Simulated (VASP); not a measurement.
Write the native input for VASP 6.6.1 that does the following.

* Task: single point
* Functional: r2SCAN
* Potentials or basis: VASP PAW PBE potentials, release 64 (Mn_pv)
* Cutoff: 520 eV
* k mesh: 11 × 11 × 15
* Occupations: fermi-dirac, width 0.05 eV
* Spin: collinear spin, ferromagnetic start
* Starting moments: [3.733, 3.742, 3.742] μB
* Dipole correction: no
* Further INCAR settings: ALGO = Normal; EDIFF = 1e-06; NBANDS = 30

Mn:

```xyz
3
Lattice="4.4588 0.0000 0.0000 -2.2294 3.8614 0.0000 0.0000 0.0000 2.6934" Properties=species:S:1:pos:R:3 pbc="T T T"
Mn    0.0000    0.0000    0.0000
Mn    0.0000    2.5743    1.3467
Mn    2.2294    1.2871    1.3467
```

This isn't the form of Mn at room conditions, which is a 58-atom cubic cell.

The input as run:

POSCAR

```
Mn
1.0
    4.4587998685      0.0000000000      0.0000000000
   -2.2293999342      3.8614339565      0.0000000000
    0.0000000000      0.0000000000      2.6933728690
Mn
3
Direct
    0.0000000000      0.0000000000      0.0000000000
    0.3333333333      0.6666666667      0.5000000000
    0.6666666667      0.3333333333      0.5000000000
```

INCAR.step1

```
PREC     = Accurate       # precision mode
ENCUT    = 520            # plane-wave cutoff, eV
ISMEAR   = -1             # smearing method
SIGMA    = 0.05           # smearing width, eV
LREAL    = False          # projectors in reciprocal space
LASPH    = True           # aspherical terms in the spheres
NELM     = 150            # most SCF steps
ISPIN    = 2              # spin polarisation
MAGMOM   = 3.733 3.742 3.742 # initial moments
LMAXMIX  = 4              # l up to which the mixer works
NBANDS   = 30             # bands
GGA      = PE             # functional
ALGO     = Normal         # electronic algorithm
EDIFF    = 1E-4           # SCF threshold, eV
LWAVE    = True           # write WAVECAR
LCHARG   = False          # write CHGCAR
```

INCAR.step2

```
PREC     = Accurate       # precision mode
ENCUT    = 520            # plane-wave cutoff, eV
EDIFF    = 1E-6           # SCF threshold, eV
ISMEAR   = -1             # smearing method
SIGMA    = 0.05           # smearing width, eV
LREAL    = False          # projectors in reciprocal space
LASPH    = True           # aspherical terms in the spheres
NELM     = 150            # most SCF steps
ALGO     = Normal         # electronic algorithm
ISIF     = 2              # what is computed and relaxed
LWAVE    = False          # write WAVECAR
LCHARG   = False          # write CHGCAR
ISPIN    = 2              # spin polarisation
MAGMOM   = 3.733 3.742 3.742 # initial moments
LORBIT   = 11             # projections on sites
LMAXMIX  = 4              # l up to which the mixer works
METAGGA  = R2SCAN         # meta-GGA
LMIXTAU  = True         
NBANDS   = 30             # bands
ISTART   = 1
```

KPOINTS

```
regular mesh
0
Gamma
  11 11 15
```

Potentials or basis: VASP PAW PBE potentials, release 64 (Mn_pv).

Run with:

```console
$ cat potpaw_PBE.64/Mn_pv/POTCAR > POTCAR
$ cp INCAR.step1 INCAR
$ mpirun -np 1 vasp_std > vasp.out
$ cp INCAR.step2 INCAR
$ mpirun -np 1 vasp_std > vasp.out
```

Results of the run:

The pressure is 0.2 GPa. The net moment is 11.31 μB per cell, the site moments are Mn +3.72, +3.77 (each value once) μB and the valence electrons inside the program's atomic spheres are Mn 11.48, 11.55 (each value once).

Caveat: the PAW data sets were made with another functional, which shifts forces and pressure a little.

Run time: 11 min on 1 thread of AMD EPYC 9R45 96-Core Processor (Zen 5), on a shared host, peak memory 0.33 GiB.
